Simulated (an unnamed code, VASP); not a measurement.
Two plane-wave programs on MgS

```
Mg S
1.0
     0.00000    2.61322    2.60152
     2.61322    0.00000    2.60152
     2.61322    2.61322    0.00000
Mg S
1 1
Direct
  0.00000 0.00000 0.00000
  0.50000 0.50000 0.50000
```

Change from the starting cell: biaxial_xy strain +0.5%.

Alike in both runs: task single point; functional PBE; k mesh 8 × 8 × 8; occupations fermi-dirac, width 0.02 eV; no spin polarisation.

|  | VASP | unnamed code |
| --- | --- | --- |
| version | VASP 6.6.1 | unnamed code |
| potentials or method | VASP PAW PBE potentials, release 64 (Mg, S) | plane waves, PAW |
| plane-wave cutoff (eV) | 520 | 420 |
| valence electrons in the cell | 8 | 16 |

|  | VASP | unnamed code | unnamed code less VASP |
| --- | --- | --- | --- |
| gap on the k mesh at the Fermi level (eV) | 2.73 | 2.75 | +0.015 |
| pressure (GPa) | 0.2 | 0.5 | +0.30 |
| traceless stress, the component that is largest in VASP (GPa) | 0.30 | 0.30 | +0.002 |

With one functional, cell and mesh, what is left measures potentials, basis and numerics. VASP's potentials hold 8 valence electrons a cell and the unnamed code's 16, so a difference there can come from the potentials and not from the codes.

Cost of the runs:

|  | VASP | unnamed code |
| --- | --- | --- |
| wall time | not given | 1.4 s |
| run on | 1 core | 4 threads |
| processor | Intel Xeon Platinum 8488C (Sapphire Rapids) | not recorded |
| launch command | `mpirun -np 1 vasp_std > vasp.out` | `dft run input.yaml --threads 4 --pin off --max-ram 3686MiB --backend cpu --events-out ev --progress --plain --runs-dir out` |

Each run was timed once on a shared host, so it is rough. A run may also have computed things that aren't shown. The unnamed code was a development build.
